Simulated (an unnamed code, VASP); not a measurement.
# Mg4Au: VASP beside the unnamed code

```
Mg Au
1.0
     4.55787    0.00000    0.00000
     0.00000    4.60491    0.00000
    -2.21953    0.00000    5.41652
Mg Au
4 1
Direct
  0.64455 0.50000 0.78448
  0.14443 0.00000 0.79057
  0.85557 0.00000 0.20943
  0.35545 0.50000 0.21552
  0.50000 0.00000 0.50000
```

Change from the starting cell: the structure that the rattled cell fell into.

Alike in both runs: task relaxation of cell and atoms; functional PBE; k mesh 10 × 8 × 8; occupations gaussian, width 0.1 eV; no spin polarisation.

|  | VASP | unnamed code |
| --- | --- | --- |
| version | VASP 6.6.1 | unnamed code |
| potentials or method | VASP PAW PBE potentials, release 64 (Mg, Au) | scalar-relativistic, plane waves, PAW |
| plane-wave cutoff (eV) | 600 | 420 |
| valence electrons in the cell | 19 | 59 |

```tsv
	VASP	unnamed code	unnamed code less VASP
gap on the k mesh at the Fermi level, each at its own relaxed structure (eV)	none	none	-
relaxed volume (Å³/atom)	22.58	22.66	+0.080
relaxed length of the cell vector where the two differ most in proportion (Å)	4.550	4.556	+0.0068
```

A gap of «none» marks a metal or a gap that the smearing closes. VASP's potentials hold 19 valence electrons a cell and the unnamed code's 59, so a difference there can come from the potentials and not from the codes.

Neither program's run includes spin-orbit coupling.

Run times:

- unnamed code: 82 s of wall time on 1 thread of an Intel Xeon 6975P-C (Granite Rapids), started by `dft run input.yaml --threads 1 --pin off --max-ram 2048MiB --backend cpu --events-out ev --progress --plain --runs-dir out`.

Each run was timed once on a shared host, so it is rough. The unnamed code's time covers its whole relaxation, of 4 steps. The unnamed code was a development build.
